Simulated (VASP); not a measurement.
# I (P6_3/mmc) in VASP: notebook

I is run at these levels: LDA; tasks: single point.

Everything below comes from runs of VASP 6.6.1. Logs are shortened: lines on timing, memory, paths and dates and some standing lists are left out, and cuts for length are marked.

## 1. The cell of the first run

Symmetry: P6_3/mmc, No. 194, hexagonal system. The conventional cell has a = 3.635 Å, b = 3.635 Å, c = 4.897 Å, α = 90.00°, β = 90.00°, γ = 120.00°. Within 4.2 Å of I (site symmetry -6m2) lie 12 I at 3.23 to 3.64 Å.

## 2. Single point, LDA (28.02 Å³/atom)

Contents of INCAR:

```
ALGO = Normal
EDIFF = 1E-6
ENCUT = 520
GGA = CA
ISIF = 2
ISMEAR = -1
LASPH = T
LCHARG = T
LELF = T
LREAL = F
LVHAR = T
LWAVE = F
NBANDS = 14
NELM = 80
PREC = Accurate
SIGMA = 0.08
```

Contents of KPOINTS:

```
k-points
0
Gamma
  12 12 7
```

Contents of POSCAR:

```
I
1.0
    3.6353461853      0.0000000000      0.0000000000
   -1.8176730927      3.1483021480      0.0000000000
    0.0000000000      0.0000000000      4.8971301746
I
2
Direct
    0.3333333333      0.6666666667      0.2500000000
    0.6666666667      0.3333333333      0.7500000000
```

Potentials or basis: VASP PAW LDA potentials, release 64 (I).

On the command line:

```bash
$ cat potpaw_LDA.64/I/POTCAR > POTCAR
$ mpirun -np 1 vasp_std > vasp.out
```

OUTCAR:

```text
EDIFF = 1E-6
   ENCUT = 520
   GGA = CA
   ISIF = 2
   ISMEAR = -1
   LASPH = T
   LREAL = F
   NELM = 80
   PREC = Accurate

 ion  position               nearest neighbor table
   1  0.333  0.667  0.250-   2 3.23   2 3.23   2 3.23   2 3.23   2 3.23   2 3.23
   2  0.667  0.333  0.750-   1 3.23   1 3.23   1 3.23   1 3.23   1 3.23   1 3.23

  LATTYP: Found a hexagonal cell.
 ALAT       =     3.6353461853
 C/A-ratio  =     1.3470877119

  Lattice vectors:

 A1 = (   3.6353461853,   0.0000000000,   0.0000000000)
 A2 = (  -1.8176730927,   3.1483021480,   0.0000000000)
 A3 = (   0.0000000000,   0.0000000000,   4.8971301746)

Analysis of symmetry for initial positions (statically):
=====================================================================
 Subroutine PRICEL returns:
 Original cell was already a primitive cell.

 Routine SETGRP: Setting up the symmetry group for a
 hexagonal supercell.

 Subroutine GETGRP returns: Found 24 space group operations
 (whereof 12 operations were pure point group operations)
 out of a pool of 24 trial point group operations.

The static configuration has the point symmetry D_3d.
 The point group associated with its full space group is D_6h.

Analysis of symmetry for dynamics (positions and initial velocities):
=====================================================================
 Subroutine PRICEL returns:
 Original cell was already a primitive cell.

 Routine SETGRP: Setting up the symmetry group for a
 hexagonal supercell.

 Subroutine GETGRP returns: Found 24 space group operations
 (whereof 12 operations were pure point group operations)
 out of a pool of 24 trial point group operations.

The dynamic configuration has the point symmetry D_3d.
 The point group associated with its full space group is D_6h.

 Subroutine INISYM returns: Found 24 space group operations
 (whereof 12 operations are pure point group operations),
 and found     1 'primitive' translations

----------------------------------------------------------------------------------------

                                     Primitive cell

  volume of cell :      56.0485

  direct lattice vectors                    reciprocal lattice vectors
     3.635346185  0.000000000  0.000000000     0.275076966  0.158815761  0.000000000
    -1.817673093  3.148302148  0.000000000     0.000000000  0.317631521  0.000000000
     0.000000000  0.000000000  4.897130175     0.000000000  0.000000000  0.204201229

  length of vectors
     3.635346185  3.635346185  4.897130175     0.317631521  0.317631521  0.204201229

  position of ions in fractional coordinates (direct lattice)
     0.333333333  0.666666667  0.250000000
     0.666666667  0.333333333  0.750000000

  ion indices of the primitive-cell ions
   primitive index   ion index
                 1           1
                 2           2

----------------------------------------------------------------------------------------

 KPOINTS: k-points

Automatic generation of k-mesh.
 Grid dimensions read from file:
 generate k-points for:   12   12    7

 Generating k-lattice:

  Cartesian coordinates                     Fractional coordinates (reciprocal lattice)
     0.022923081  0.013234647  0.000000000     0.083333333  0.000000000  0.000000000
     0.000000000  0.026469293  0.000000000     0.000000000  0.083333333  0.000000000
     0.000000000  0.000000000  0.029171604     0.000000000  0.000000000  0.142857143

  Length of vectors
     0.026469293  0.026469293  0.029171604

  Shift w.r.t. Gamma in fractional coordinates (k-lattice)
     0.000000000  0.000000000  0.000000000

 Subroutine IBZKPT returns following result:
 ===========================================

 Found     76 irreducible k-points:

 Following reciprocal coordinates:
            Coordinates               Weight
  0.000000  0.000000  0.000000      1.000000
  0.083333 -0.000000  0.000000      6.000000
  0.166667 -0.000000  0.000000      6.000000
  0.250000 -0.000000  0.000000      6.000000
  0.333333 -0.000000  0.000000      6.000000
  0.416667 -0.000000  0.000000      6.000000
[... 16 lines left out ...]
  0.250000 -0.000000  0.142857     12.000000
  0.333333 -0.000000  0.142857     12.000000
 [... further k-points ...]
   k-points           NKPTS =     76   k-points in BZ     NKDIM =     76   number of bands    NBANDS=     14
   number of dos      NEDOS =    301   number of ions     NIONS =      2
   total plane-waves  NPLWV =  28224
   dimension x,y,z NGX =    28 NGY =   28 NGZ =   36
   dimension x,y,z NGXF=    56 NGYF=   56 NGZF=   72
   ions per type =               2
   NGX,Y,Z   is equivalent  to a cutoff of  12.80, 12.80, 12.22 a.u.
   NGXF,Y,Z  is equivalent  to a cutoff of  25.61, 25.61, 24.44 a.u.
 SYSTEM =  unknown system
   PREC   = accura    normal or accurate (medium, high low for compatibility)
   ISTART =      0    job   : 0-new  1-cont  2-samecut
   ICHARG =      2    charge: 1-file 2-atom 10-const
   ISPIN  =      1    spin polarized calculation?
   LNONCOLLINEAR =      F non collinear calculations
   LSORBIT =      F    spin-orbit coupling
   LASPH  =      T    aspherical Exc in radial PAW
   ENCUT  =  520.0 eV  38.22 Ry    6.18 a.u.   6.76  6.76  9.11*2*pi/ulx,y,z
   NELM   =     80;   NELMIN=  2; NELMDL= -5     # of ELM steps
   EDIFF  = 0.1E-05   stopping-criterion for ELM
   LREAL  =      F    real-space projection
   EDIFFG = 0.1E-04   stopping-criterion for IOM
   NSW    =      0    number of steps for IOM
   IBRION =     -1    ionic relax: 0-MD 1-quasi-New 2-CG
   NFREE  =      0    steps in history (QN), initial steepest desc. (CG)
   ISIF   =      2    stress and relaxation
   ISYM   =      2    0-nonsym 1-usesym 2-fastsym
   POTIM  = 0.5000    time-step for ionic-motion
   TEBEG  =    0.0;   TEEND  =   0.0 temperature during run
   PSTRESS=    0.0 pullay stress
   NELECT =      14.0000    total number of electrons
   NUPDOWN=      -1.0000    fix difference up-down
   EMIN   =  10.00;   EMAX   =-10.00  energy-range for DOS
   EFERMI =   0.00;   METHOD = LEGACY
   ISMEAR =    -1;   SIGMA  =   0.08  broadening in eV -4-tet -1-fermi 0-gaus
   EFERMI_NEDOS =   21; number of points for ismear=-14 and -15
   IALGO  =     38    algorithm
   IMIX   =      4    mixing-type and parameters
     AMIX     =   0.40;   BMIX     =  1.00
     AMIX_MAG =   1.60;   BMIX_MAG =  1.00
  volume/ion in A,a.u.               =      28.02       189.12
  Fermi-wavevector in a.u.,A,eV,Ry     =   1.031010  1.948326 14.462744  1.062982
  Thomas-Fermi vector in A             =   2.165137
   LORBIT       =      0    0 simple, 1 ext, 2 COOP (PROOUT), +10 PAW based schemes
   GGA     = CA    functional components
   LHFCALC =     F    Hartree Fock is set to
   AEXX    =    0.0000 exact exchange contribution
   IVDW    =     0    specifies the selected vdW correction
   LEPSILON=     F    determine dielectric tensor
   LRPA    =     F    only Hartree local field effects (RPA)
 non-spin polarized calculation
  energy-cutoff  :      520.00
  volume of cell :       56.05
 maximum number of plane-waves:      1524
 NGX is ok and might be reduce to    28

 number of electron      14.0000000 magnetization

 Free energy of the ion-electron system (eV)
  ---------------------------------------------------
  ext. energy  EPLUGINS =         0.00000000
  ---------------------------------------------------
  free energy    TOTEN  =        -3.31036909 eV

  energy without entropy =       -3.26918401  energy(sigma->0) =       -3.28977655

 E-fermi :   7.8030     XC(G=0): -10.3240

 val. band max:        7.7971405527   @ k =   0.1667   0.1667   0.0000
 cond. band min:       7.8063812860   @ k =   0.3333   0.0833   0.1429
 fundamental gap:      0.0092407333
 Fermi energy:         7.8029541869

 k-point     1 :       0.0000    0.0000    0.0000
  band No.  band energies     occupation
      1      -7.7441      2.00000
      2      -4.0968      2.00000
      3       1.3168      2.00000
      4       6.4222      2.00000
      5       6.4222      2.00000
      6       8.3107      0.00350
      7       8.3107      0.00350
      8      10.0048      0.00000
      9      12.0540      0.00000
     10      14.7163      0.00000
     11      16.0674      0.00000
     12      16.0674      0.00000
     13      17.6902      0.00000
     14      17.6902      0.00000

 k-point     2 :       0.0833   -0.0000    0.0000
  band No.  band energies     occupation
      1      -7.6644      2.00000
      2      -4.0798      2.00000
      3       1.4089      2.00000
      4       5.9098      2.00000
      5       6.2296      2.00000
      6       7.9714      0.21719
      7       8.3856      0.00137
      8       9.7652      0.00000
      9      12.5035      0.00000
     10      14.7880      0.00000
     11      15.9966      0.00000
     12      16.1854      0.00000
     13      17.3521      0.00000
     14      17.4161      0.00000

 k-point     3 :       0.1667   -0.0000    0.0000
  band No.  band energies     occupation
      1      -7.4298      2.00000
      2      -4.0467      2.00000
      3       1.6818      2.00000
      4       4.8355      2.00000
      5       5.8060      2.00000
      6       7.1445      1.99947
      7       8.4767      0.00044
      8       9.1146      0.00000
      9      12.9800      0.00000
     10      14.7138      0.00000
     11      16.5570      0.00000
     12      16.6514      0.00000
     13      16.7555      0.00000
     14      16.7584      0.00000
[... 324 lines left out ...]
 k-point    23 :       0.2500   -0.0000    0.1429
  band No.  band energies     occupation
      1      -6.9533      2.00000
      2      -4.2873      2.00000
      3       2.2078      2.00000
      4       4.1729      2.00000
      5       5.4653      2.00000
      6       5.6976      2.00000
      7       8.2260      0.01006
      8       8.4405      0.00069
      9      12.5157      0.00000
     10      14.8788      0.00000
     11      16.1190      0.00000
     12      16.3563      0.00000
     13      17.2558      0.00000
     14      17.9923      0.00000

 k-point    24 :       0.3333   -0.0000    0.1429
  band No.  band energies     occupation
      1      -6.4846      2.00000
      2      -4.3157      2.00000
      3       2.1158      2.00000
      4       3.8855      2.00000
      5       4.7225      2.00000
      6       5.1018      2.00000
      7       7.6951      1.58776
      8       8.0979      0.04889
      9      11.8905      0.00000
     10      14.1300      0.00000
     11      16.2277      0.00000
     12      16.9441      0.00000
     13      17.9050      0.00000
     14      19.1032      0.00000

 [... further k-points ...]

------------------------ aborting loop because EDIFF is reached ----------------------------------------

  FORCE on cell =-STRESS in cart. coord.  units (eV):
  Direction    XX          YY          ZZ          XY          YZ          ZX
  --------------------------------------------------------------------------------------
  -------------------------------------------------------------------------------------
  Total        2.6719519      2.6719519      2.6861347     -0.0000000     -0.0000000      0.0000000
  in kB       76.3792498     76.3792498     76.7846740     -0.0000000     -0.0000000      0.0000000
  external PRESSURE =      76.5143912 kB  Pullay stress =       0.0000000 kB

 VOLUME and BASIS-vectors are now :
 -----------------------------------------------------------------------------
  energy-cutoff  :      520.00
  volume of cell :       56.05
      direct lattice vectors                 reciprocal lattice vectors
     3.635346185  0.000000000  0.000000000     0.275076966  0.158815761  0.000000000
    -1.817673093  3.148302148  0.000000000     0.000000000  0.317631521  0.000000000
     0.000000000  0.000000000  4.897130175     0.000000000  0.000000000  0.204201229

 POSITION                                       TOTAL-FORCE (eV/Angst)
 -----------------------------------------------------------------------------------
     -0.00000      2.09887      1.22428         0.000000     -0.000000      0.000000
      1.81767      1.04943      3.67285        -0.000000      0.000000      0.000000
 -----------------------------------------------------------------------------------
    total drift:                               -0.000000      0.000000      0.000000

  FREE ENERGIE OF THE ION-ELECTRON SYSTEM (eV)
  ---------------------------------------------------
  free  energy   TOTEN  =        -3.3103690932 eV

  energy  without entropy=       -3.2691840140  energy(sigma->0) =       -3.28977655
```

Run time: 17 s. Hardware: 1 thread of AMD EPYC 9R45 (Zen 5), shared host; peak memory 0.15 GiB.

Results:

- Free energy: -3.3104 eV
- Pressure: 7.7 GPa
- Band gap on the k mesh: zero (bands 7 and 8 overlap by 2.59 eV)

Levels at points of the mesh, in eV from the Fermi level:
```csv
k point,band 3,band 4,band 5,band 6,band 7,band 8,band 9,band 10,band 11,band 12
"(0.00, 0.00, 0.00)",-6.49,-1.38,-1.38,0.51,0.51,2.20,4.25,6.91,8.26,8.26
"(0.50, 0.00, 0.00)",-5.42,-4.12,-3.47,-3.13,-1.98,0.45,3.31,6.61,7.70,7.74
```

Caveat: the cell stands under pressure; spin-orbit coupling is left out, which moves the levels of the heavy elements.

## 3. Single point, LDA (28.02 Å³/atom)

Contents of INCAR:

```
SYSTEM = I
  PREC = Accurate
  ENCUT = 520
  EDIFF = 1E-6
  ISMEAR = -1
  SIGMA = 0.08
  LREAL = .FALSE.
  LASPH = .TRUE.
  NELM = 100
  ALGO = Normal
  ISIF = 2
  LWAVE = .FALSE.
  LCHARG = .FALSE.
  NBANDS = 14
```

Contents of KPOINTS:

```
regular mesh
0
G
  12 12 7
  0 0 0
```

POSCAR is that of step 2.

Potentials or basis: VASP PAW LDA potentials, release 64 (I).

On the command line:

```bash
$ cat potpaw_LDA.64/I/POTCAR > POTCAR
$ mpirun -np 1 vasp_std > vasp.out
```

It took 16 s on 1 thread of AMD EPYC 9R45 (Zen 5), shared host; peak memory 0.15 GiB.

It converged, with:

* Free energy: -3.3104 eV
* Pressure: 7.7 GPa
* Band gap on the k mesh: zero (bands 7 and 8 overlap by 2.59 eV)

Levels at points of the mesh, in eV from the Fermi level:
| k point | band 4 | band 5 | band 6 | band 7 | band 8 | band 9 | band 10 | band 11 |
| --- | --- | --- | --- | --- | --- | --- | --- | --- |
| (0.00, 0.00, 0.00) | -1.38 | -1.38 | 0.51 | 0.51 | 2.20 | 4.25 | 6.91 | 8.26 |
| (0.50, 0.00, 0.00) | -4.12 | -3.47 | -3.13 | -1.98 | 0.45 | 3.31 | 6.61 | 7.70 |

Caveat: the cell stands under pressure; spin-orbit coupling is left out, which moves the levels of the heavy elements.

(Part 1 of 2 ends here.)

The gap in the log of VASP goes by the Fermi energy; the results here count the filled bands.